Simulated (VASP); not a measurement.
# CaO (P1) in VASP: further runs

Runs on CaO. Level: PBE. Tasks: single point.

All numbers are computed with VASP 6.6.1; they aren't measurements. Logs are shortened: lines on timing, memory, paths and dates and some standing lists are left out, and cuts for length are marked.

### Step 1. The cell of the first run

The typed cell holds 2 atoms: a = 3.282 Å, b = 3.282 Å, c = 3.282 Å, α = 60.00°, β = 60.00°, γ = 60.00°.

### Step 2. Single point, PBE

The input, INCAR:

```
PREC = Accurate
ENCUT = 600
EDIFF = 1E-6
ISMEAR = 0
SIGMA = 0.01
LREAL = F
LASPH = T
NELM = 120
ALGO = Normal
ISIF = 2
LWAVE = F
LCHARG = F
GGA = PE
NBANDS = 15
GGA_COMPAT = F
```

The input, KPOINTS:

```
Automatic mesh
0
Gamma
  2 2 2
```

The input, POSCAR:

```
CaO
1.0
    0.0000000000      2.3208250000      2.3208250000
    2.3208250000      0.0000000000      2.3208250000
    2.3208250000      2.3208250000      0.0000000000
Ca O
1 1
Direct
    0.0000000000      0.0000000000      0.0000000000
    0.5497700100      0.4476380800      0.4558403700
```

Potentials or basis: VASP PAW PBE potentials, release 64 (Ca_sv, O).

Run with:

```
$ cat potpaw_PBE.64/Ca_sv/POTCAR potpaw_PBE.64/O/POTCAR > POTCAR
$ mpirun -np 1 vasp_std > vasp.out
```

OUTCAR:

```text
PREC = Accurate
   ENCUT = 600
   EDIFF = 1E-6
   ISMEAR = 0
   LREAL = F
   LASPH = T
   NELM = 120
   ISIF = 2
   GGA = PE

 ion  position               nearest neighbor table
   1  0.000  0.000  0.000-   2 2.10   2 2.32   2 2.33   2 2.34   2 2.34   2 2.54
   2  0.550  0.448  0.456-   1 2.10   1 2.32   1 2.33   1 2.34   1 2.34   1 2.54

  LATTYP: Found a face centered cubic cell.
 ALAT       =     4.6416500000

  Lattice vectors:

 A1 = (   0.0000000000,   2.3208250000,   2.3208250000)
 A2 = (   2.3208250000,   0.0000000000,   2.3208250000)
 A3 = (   2.3208250000,   2.3208250000,   0.0000000000)

Analysis of symmetry for initial positions (statically):
=====================================================================
 Subroutine PRICEL returns:
 Original cell was already a primitive cell.

 Routine SETGRP: Setting up the symmetry group for a
 face centered cubic supercell.

 Subroutine GETGRP returns: Found  1 space group operations
 (whereof  1 operations were pure point group operations)
 out of a pool of 48 trial point group operations.

The static configuration has the point symmetry C_1 .

Analysis of symmetry for dynamics (positions and initial velocities):
=====================================================================
 Subroutine PRICEL returns:
 Original cell was already a primitive cell.

 Routine SETGRP: Setting up the symmetry group for a
 face centered cubic supercell.

 Subroutine GETGRP returns: Found  1 space group operations
 (whereof  1 operations were pure point group operations)
 out of a pool of 48 trial point group operations.

The dynamic configuration has the point symmetry C_1 .

 Subroutine INISYM returns: Found  1 space group operations
 (whereof  1 operations are pure point group operations),
 and found     1 'primitive' translations

----------------------------------------------------------------------------------------

                                     Primitive cell

  volume of cell :      25.0010

  direct lattice vectors                    reciprocal lattice vectors
     0.000000000  2.320825000  2.320825000    -0.215440630  0.215440630  0.215440630
     2.320825000  0.000000000  2.320825000     0.215440630 -0.215440630  0.215440630
     2.320825000  2.320825000  0.000000000     0.215440630  0.215440630 -0.215440630

  length of vectors
     3.282142191  3.282142191  3.282142191     0.373154117  0.373154117  0.373154117
[... 72 lines left out ...]
   POTIM  = 0.5000    time-step for ionic-motion
   TEBEG  =    0.0;   TEEND  =   0.0 temperature during run
   PSTRESS=    0.0 pullay stress
   NELECT =      16.0000    total number of electrons
   NUPDOWN=      -1.0000    fix difference up-down
   EMIN   =  10.00;   EMAX   =-10.00  energy-range for DOS
   EFERMI =   0.00;   METHOD = LEGACY
   ISMEAR =     0;   SIGMA  =   0.01  broadening in eV -4-tet -1-fermi 0-gaus
   EFERMI_NEDOS =   21; number of points for ismear=-14 and -15
   IALGO  =     38    algorithm
   IMIX   =      4    mixing-type and parameters
     AMIX     =   0.40;   BMIX     =  1.00
     AMIX_MAG =   1.60;   BMIX_MAG =  1.00
  volume/ion in A,a.u.               =      12.50        84.36
  Fermi-wavevector in a.u.,A,eV,Ry     =   1.410790  2.666007 27.080070  1.990329
  Thomas-Fermi vector in A             =   2.532708
   LORBIT       =      0    0 simple, 1 ext, 2 COOP (PROOUT), +10 PAW based schemes
   GGA     = PE    functional components
   LHFCALC =     F    Hartree Fock is set to
   AEXX    =    0.0000 exact exchange contribution
   IVDW    =     0    specifies the selected vdW correction
   LEPSILON=     F    determine dielectric tensor
   LRPA    =     F    only Hartree local field effects (RPA)
 non-spin polarized calculation
 Gauss-broadening in eV      SIGMA  =   0.01
  energy-cutoff  :      600.00
  volume of cell :       25.00
 maximum number of plane-waves:       869
 NGX is ok and might be reduce to    28

 number of electron      16.0000001 magnetization

 Free energy of the ion-electron system (eV)
  ---------------------------------------------------
  ext. energy  EPLUGINS =         0.00000000
  ---------------------------------------------------
  free energy    TOTEN  =       -12.27065230 eV

  energy without entropy =      -12.27065230  energy(sigma->0) =      -12.27065230

 E-fermi :   3.1849     XC(G=0): -10.9399

 val. band max:        2.9965710834   @ k =   0.0000   0.0000   0.0000
 cond. band min:       6.5943921415   @ k =   0.0000   0.5000   0.5000
 fundamental gap:      3.5978210581
 Fermi energy:         3.1848688742

 k-point     1 :       0.0000    0.0000    0.0000
  band No.  band energies     occupation
      1     -34.2445      2.00000
      2     -15.0200      2.00000
      3     -14.9122      2.00000
      4     -14.9122      2.00000
      5     -12.4884      2.00000
      6       2.9586      2.00000
      7       2.9590      2.00000
      8       2.9966      2.00000
      9       8.5996      0.00000
     10       9.4843      0.00000
     11       9.7441      0.00000
     12       9.7462      0.00000
     13      11.1625      0.00000
     14      11.6080      0.00000
[... 113 lines left out ...]
      2     -15.7717      2.00000
      3     -15.3998      2.00000
      4     -15.2278      2.00000
      5     -12.2001      2.00000
      6       1.8695      2.00000
      7       2.4013      2.00000
      8       2.8147      2.00000
      9       7.1162      0.00000
     10      11.6951      0.00000
     11      12.6349      0.00000
     12      13.2240      0.00000
     13      13.2355      0.00000
     14      15.4162      0.00000
     15      17.6277      0.00000

------------------------ aborting loop because EDIFF is reached ----------------------------------------

  FORCE on cell =-STRESS in cart. coord.  units (eV):
  Direction    XX          YY          ZZ          XY          YZ          ZX
  --------------------------------------------------------------------------------------
  -------------------------------------------------------------------------------------
  Total        4.5660163      2.4824776      2.4768383      0.0039225      0.0000956     -0.0018009
  in kB      292.6111467    159.0884811    158.7270928      0.2513706      0.0061242     -0.1154093
  external PRESSURE =     203.4755735 kB  Pullay stress =       0.0000000 kB

 VOLUME and BASIS-vectors are now :
 -----------------------------------------------------------------------------
  energy-cutoff  :      600.00
  volume of cell :       25.00
      direct lattice vectors                 reciprocal lattice vectors
     0.000000000  2.320825000  2.320825000    -0.215440630  0.215440630  0.215440630
     2.320825000  0.000000000  2.320825000     0.215440630 -0.215440630  0.215440630
     2.320825000  2.320825000  0.000000000     0.215440630  0.215440630 -0.215440630

 POSITION                                       TOTAL-FORCE (eV/Angst)
 -----------------------------------------------------------------------------------
      0.00000      0.00000      0.00000        -0.624352      0.001723     -0.000770
      2.09682      2.33385      2.31481         0.624352     -0.001723      0.000770
 -----------------------------------------------------------------------------------
    total drift:                               -0.000134      0.000003      0.000031

  FREE ENERGIE OF THE ION-ELECTRON SYSTEM (eV)
  ---------------------------------------------------
  free  energy   TOTEN  =       -12.2706522981 eV

  energy  without entropy=      -12.2706522981  energy(sigma->0) =      -12.27065230
```

Run time: 7.6 s. Hardware: 1 thread of Intel Xeon Platinum 8559C (Emerald Rapids), shared host; peak memory 0.15 GiB.

Results:

| Item | Value |
| --- | --- |
| Free energy | -12.2707 eV |
| Pressure | 20.3 GPa |
| Largest force | 0.624 eV/Å |
| Band gap on the k mesh | 3.60 eV (least direct gap 3.81 eV) |

Forces in eV/Å, atoms in the order of the input:
```
Ca  -0.624  0.002 -0.001
O    0.624 -0.002  0.001
```

Stress tensor (GPa, compression positive):
```
29.26  0.03 -0.01
 0.03 15.91  0.00
-0.01  0.00 15.87
```

Caveat: the k points lie up to 1.17 Å⁻¹ apart. A k mesh can miss the band edges.

### Step 3. Single point, PBE

The input, INCAR:

```
PREC = Accurate
ENCUT = 600
EDIFF = 1E-6
ISMEAR = 0
SIGMA = 0.01
LREAL = False
LASPH = True
NELM = 120
ALGO = Normal
ISIF = 2
LWAVE = False
LCHARG = False
GGA = PE
NBANDS = 15
GGA_COMPAT = False
```

The input, KPOINTS:

```
regular mesh
0
Gamma
  3 3 3
```

POSCAR is that of step 2.

Potentials or basis: VASP PAW PBE potentials, release 64 (Ca_sv, O).

Run with:

```
$ cat potpaw_PBE.64/Ca_sv/POTCAR potpaw_PBE.64/O/POTCAR > POTCAR
$ mpirun -np 1 vasp_std > vasp.out
```

OUTCAR:

```text
PREC = Accurate
   ENCUT = 600
   EDIFF = 1E-6
   ISMEAR = 0
   LREAL = False
   LASPH = True
   NELM = 120
   ISIF = 2
   GGA = PE

 ion  position               nearest neighbor table
   1  0.000  0.000  0.000-   2 2.10   2 2.32   2 2.33   2 2.34   2 2.34   2 2.54
   2  0.550  0.448  0.456-   1 2.10   1 2.32   1 2.33   1 2.34   1 2.34   1 2.54

  LATTYP: Found a face centered cubic cell.
 ALAT       =     4.6416500000

  Lattice vectors:

 A1 = (   0.0000000000,   2.3208250000,   2.3208250000)
[... 426 lines left out ...]
------------------------ aborting loop because EDIFF is reached ----------------------------------------

  FORCE on cell =-STRESS in cart. coord.  units (eV):
  Direction    XX          YY          ZZ          XY          YZ          ZX
  --------------------------------------------------------------------------------------
  -------------------------------------------------------------------------------------
  Total        4.5073329      2.5219424      2.5168609      0.0277017      0.0006488     -0.0127814
  in kB      288.8504456    161.6175710    161.2919207      1.7752533      0.0415808     -0.8190883
  external PRESSURE =     203.9199791 kB  Pullay stress =       0.0000000 kB

 VOLUME and BASIS-vectors are now :
 -----------------------------------------------------------------------------
  energy-cutoff  :      600.00
  volume of cell :       25.00
      direct lattice vectors                 reciprocal lattice vectors
     0.000000000  2.320825000  2.320825000    -0.215440630  0.215440630  0.215440630
     2.320825000  0.000000000  2.320825000     0.215440630 -0.215440630  0.215440630
     2.320825000  2.320825000  0.000000000     0.215440630  0.215440630 -0.215440630

 POSITION                                       TOTAL-FORCE (eV/Angst)
 -----------------------------------------------------------------------------------
      0.00000      0.00000      0.00000        -1.394650      0.052858     -0.024402
      2.09682      2.33385      2.31481         1.394650     -0.052858      0.024402
 -----------------------------------------------------------------------------------
    total drift:                                0.000133     -0.000011      0.000038

  FREE ENERGIE OF THE ION-ELECTRON SYSTEM (eV)
  ---------------------------------------------------
  free  energy   TOTEN  =       -12.4749940292 eV

  energy  without entropy=      -12.4749940292  energy(sigma->0) =      -12.47499403
```

OSZICAR:

```text
N       E                     dE             d eps       ncg     rms          rms(c)
DAV:   1     0.131036012521E+03    0.13104E+03   -0.91429E+03   420   0.123E+03
DAV:   2    -0.901032935583E+01   -0.14005E+03   -0.13088E+03   511   0.310E+02
DAV:   3    -0.141220732658E+02   -0.51117E+01   -0.50897E+01   469   0.623E+01
DAV:   4    -0.142857027920E+02   -0.16363E+00   -0.16340E+00   618   0.954E+00
DAV:   5    -0.142899494429E+02   -0.42467E-02   -0.42466E-02   485   0.125E+00    0.875E+00
DAV:   6    -0.125248286064E+02    0.17651E+01   -0.48678E+00   490   0.227E+01    0.329E+00
DAV:   7    -0.124779753627E+02    0.46853E-01   -0.42550E-01   483   0.687E+00    0.180E+00
DAV:   8    -0.124767396218E+02    0.12357E-02   -0.80828E-02   574   0.300E+00    0.439E-01
DAV:   9    -0.124743553814E+02    0.23842E-02   -0.79110E-03   434   0.855E-01    0.113E-01
DAV:  10    -0.124749939897E+02   -0.63861E-03   -0.10104E-03   504   0.302E-01    0.337E-02
DAV:  11    -0.124749933557E+02    0.63408E-06   -0.11240E-04   539   0.106E-01    0.126E-02
DAV:  12    -0.124749942267E+02   -0.87099E-06   -0.13027E-05   525   0.426E-02    0.259E-03
DAV:  13    -0.124749940292E+02    0.19741E-06   -0.72740E-07   294   0.110E-02
   1 F= -.12474994E+02 E0= -.12474994E+02  d E =-.239573E-33
```

stdout:

```text
POSCAR found type information on POSCAR CaO
 POSCAR found :  2 types and       2 ions
 scaLAPACK will be used
 LDA part: xc-table for (Slater+PW92), standard interpolation
 POSCAR, INCAR and KPOINTS ok, starting setup
 FFT: planning ... GRIDC
 FFT: planning ... GRID_SOFT
 FFT: planning ... GRID
 WAVECAR not read
 entering main loop
```

It used 4.9 s of CPU time on 1 thread of Intel(R) Xeon(R) Platinum 8559C (Emerald Rapids), with other jobs on the host.

What came out:

- Free energy: -12.4750 eV
- Pressure: 20.4 GPa
- Largest force: 1.396 eV/Å
- Band gap on the k mesh: 4.31 eV (least direct gap 4.55 eV)

Forces in eV/Å, atoms in the order of the input:
```
Ca  -1.395  0.053 -0.024
O    1.395 -0.053  0.024
```

Levels at points of the mesh, in eV from the valence-band top:
```tsv
k point	band 4	band 5	band 6	band 7	band 8	band 9	band 10	band 11	band 12	band 13
(0.00, 0.00, 0.00)	-17.69	-15.47	-0.03	-0.03	0.00	5.70	6.67	6.93	6.93	8.36
```

Caveat: the k points lie up to 0.78 Å⁻¹ apart; forces of over 1 eV/Å act on the atoms, so gaps and moduli don't describe the material at rest. A k mesh can miss the band edges.

### Step 4. Single point, PBE

The input, INCAR:

```
SYSTEM = CaO
PREC = Accurate ; ENCUT = 600
EDIFF = 1E-6 ; ISMEAR = 0
SIGMA = 0.01 ; LREAL = .FALSE.
LASPH = .TRUE. ; NELM = 120
ALGO = Normal ; ISIF = 2
LWAVE = .FALSE. ; LCHARG = .FALSE.
GGA = PE ; NBANDS = 15
GGA_COMPAT = .FALSE.
```

The input, KPOINTS:

```
regular mesh
0
G
  3 3 3
  0 0 0
```

POSCAR is that of step 3.

Run with:

```
$ cat potpaw_PBE.64/Ca_sv/POTCAR potpaw_PBE.64/O/POTCAR > POTCAR
$ mpirun -np 1 vasp_std > vasp.out
```

Run time: 7.9 s. Hardware: 1 thread of Intel Xeon Platinum 8559C (Emerald Rapids), shared host; peak memory 0.15 GiB.

Results (log left out):

```yaml
Free_energy: -12.4750 eV
Pressure: 20.4 GPa
Largest_force: 1.396 eV/Å
Band_gap_on_the_k_mesh: 4.31 eV (least direct gap 4.55 eV)
```

Forces on the atoms (eV/Å):
```
Ca  -1.395  0.053 -0.024
O    1.395 -0.053  0.024
```

Stress tensor (GPa, compression positive):
```
28.89  0.18 -0.08
 0.18 16.16  0.00
-0.08  0.00 16.13
```

Levels at points of the mesh, in eV from the valence-band top:
| k point | band 4 | band 5 | band 6 | band 7 | band 8 | band 9 | band 10 | band 11 | band 12 | band 13 |
| --- | --- | --- | --- | --- | --- | --- | --- | --- | --- | --- |
| (0.00, 0.00, 0.00) | -17.69 | -15.47 | -0.03 | -0.03 | 0.00 | 5.70 | 6.67 | 6.93 | 6.93 | 8.36 |

Caveat: the k points lie up to 0.78 Å⁻¹ apart; forces of over 1 eV/Å act on the atoms, so gaps and moduli don't describe the material at rest. A k mesh can miss the band edges.
